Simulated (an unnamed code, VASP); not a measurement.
**One calculation of Re, two programs**

File POSCAR:

```
Re
1.0
    2.7234873179      0.0000000000      0.0000000000
   -1.3617436590      2.3586092042      0.0000000000
    0.0000000000      0.0000000000      4.3979466679
Re
2
Direct
    0.6666666667      0.3333333333      0.7500000000
    0.3333333333      0.6666666667      0.2500000000
```

Contents of INCAR.step1:

```
SYSTEM = Re
ALGO = Normal
EDIFF = 1E-5
ENCUT = 520
GGA = PE
ISIF = 2
ISMEAR = -1
LASPH = .True.
LCHARG = .False.
LREAL = .False.
LWAVE = .True.
NBANDS = 14
NELM = 80
PREC = Accurate
SIGMA = 0.05
```

Contents of INCAR.step2:

```
SYSTEM = Re
AEXX = 0.5
AGGAC = 1.0
AGGAX = 0.5
ALDAC = 0.0
ALDAX = 0.5
ALGO = Normal
EDIFF = 1E-6
ENCUT = 520
GGA = B5
ISIF = 2
ISMEAR = -1
ISTART = 1
LASPH = .True.
LCHARG = .False.
LHFCALC = .True.
LREAL = .False.
LWAVE = .False.
NBANDS = 14
NELM = 80
PREC = Accurate
PRECFOCK = Normal
SIGMA = 0.05
```

Contents of KPOINTS:

```
k-points
0
Gamma
  6 6 3
  0 0 0
```

input.yaml

```yaml
crystal:
  lattice:
    - [2.7234873179, 0.0, 0.0]
    - [-1.361743659, 2.3586092042, 0.0]
    - [0.0, 0.0, 4.3979466679]
  atoms:
    - { symbol: Re, position: [0.6666666667, 0.3333333333, 0.75] }
    - { symbol: Re, position: [0.3333333333, 0.6666666667, 0.25] }
hamiltonian:
  xc: { name: BHLYP }
  pseudopotentials: { kind: paw }
kpoints:
  mp_grid: { grid: [6, 6, 3] }
scf:
  occupations: { method: fermi_dirac, width: 0.05 }
output:
  forces: true
  stress: true
  eigenvalues: true
  write_density: true
  write_potential: true
  elf: true
  volumetric_format: npy
```

Alike in both runs: task single point; functional BHLYP; k mesh 6 × 6 × 3; occupations fermi-dirac, width 0.05 eV; no spin polarisation.

|  | VASP | unnamed code |
| --- | --- | --- |
| version | VASP 6.6.1 | unnamed code |
| potentials or method | VASP PAW PBE potentials, release 64 (Re) | unnamed-code PAW |
| plane-wave cutoff (eV) | 520 | 420 |
| valence electrons in the cell | 14 | 30 |

```tsv
	VASP	unnamed code	unnamed code less VASP
gap on the k mesh at the Fermi level (eV)	none	none	-
pressure (GPa)	8.5	16.2	+7.66
traceless stress, the component that is largest in VASP (GPa)	-7.73	-5.33	+2.391
```

VASP's potentials were made for PBE, not for BHLYP. A gap of «none» marks a metal or a gap that the smearing closes. With one functional, cell and mesh, what is left measures potentials, basis and numerics. VASP's potentials hold 14 valence electrons a cell and the unnamed code's 30, so a difference there can come from the potentials and not from the codes.

The k mesh is coarse, so the values compare programs but aren't converged. Neither program's run includes spin-orbit coupling.

Run times:

- unnamed code: 10 s of wall time on 2 threads of an Arm Neoverse V1, started by `dft run input.yaml --threads 2 --pin off --max-ram 5632MiB --backend cpu --events-out ev --progress --plain --runs-dir out`.

Each run was timed once on a shared host, so it is rough. A time includes anything else that the run computed. The unnamed code was a development build.
